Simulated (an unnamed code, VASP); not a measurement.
**CdTe in VASP and in the unnamed code**

INCAR

```
SYSTEM = CdTe
PREC = Accurate ; ENCUT = 520
EDIFF = 1E-6 ; ISMEAR = -1
SIGMA = 0.02 ; LREAL = .FALSE.
LASPH = .TRUE. ; NELM = 100
ALGO = Normal ; ISIF = 2
LWAVE = .FALSE. ; LCHARG = .TRUE.
GGA = PE ; LELF = .TRUE.
LVHAR = .TRUE. ; NBANDS = 16
```

Contents of KPOINTS:

```
Automatic mesh
0
G
  6 6 6
  0 0 0
```

Contents of POSCAR:

```
CdTe
1.0
    0.0491993267      3.2799551146      3.2799551146
    3.2799551146      0.0491993267      3.2799551146
    3.3291544413      3.3291544413      0.0000000000
Cd Te
1 1
Direct
    0.0029584760      0.0029584760     -0.0029584760
    0.2470415240      0.2470415240      0.2529584760
```

Input for the unnamed code:

```yaml
crystal:
  lattice:
    - [0.0491993267, 3.2799551146, 3.2799551146]
    - [3.2799551146, 0.0491993267, 3.2799551146]
    - [3.3291544413, 3.3291544413, 0.0]
  atoms:
    - { symbol: Cd, position: [0.002958476, 0.002958476, -0.002958476] }
    - { symbol: Te, position: [0.247041524, 0.247041524, 0.252958476] }
kpoints:
  mp_grid: { grid: [6, 6, 6] }
  band_path:
    path:
      - [0.0, 0.0, 0.0]
      - [-0.5, -0.5, 0.0]
      - [-0.375, -0.375, 0.25]
      - [-0.375, 0.0, 0.375]
      - [0.0, 0.0, 0.5]
      - [-0.5, -0.25, 0.25]
    npoints: 1
hamiltonian:
  xc: pbe
scf:
  occupations: { method: fermi_dirac, width: 0.02 }
  n_extra_bands: 4
output:
  forces: true
  stress: true
  eigenvalues: true
```

Change from the starting cell: shear_xy strain +3.0%.

Alike in both runs: task single point; functional PBE; k mesh 6 × 6 × 6; occupations fermi-dirac, width 0.02 eV; no spin polarisation.

|  | VASP | unnamed code |
| --- | --- | --- |
| version | VASP 6.6.1 | unnamed code |
| potentials or method | VASP PAW PBE potentials, release 64 (Cd, Te) | plane waves, PAW |
| plane-wave cutoff (eV) | 520 | 420 |
| valence electrons in the cell | 18 | 36 |

The unnamed code gave:

- pressure (GPa): 1.0
- traceless stress, the component that is largest in VASP (GPa): -0.56

What did VASP give for the same quantities?

Pressure (GPa): 1.1; traceless stress, the component that is largest in VASP (GPa): -0.56.

VASP's potentials hold 18 valence electrons a cell and the unnamed code's 36, so a difference there can come from the potentials and not from the codes.

Spin-orbit coupling is off throughout.

How long it took:

- unnamed code: 0.99 s of wall time on 4 threads of an AMD EPYC 9R45 (Zen 5), started by `dft run input.yaml --threads 4 --pin off --max-ram 4608MiB --backend cpu --events-out ev --progress --plain --runs-dir out`.

Each time is that of a single run on a host shared with other jobs, which can slow it. A run may also have computed things that aren't shown. The unnamed code was a development build. These times show the scale of the cost.
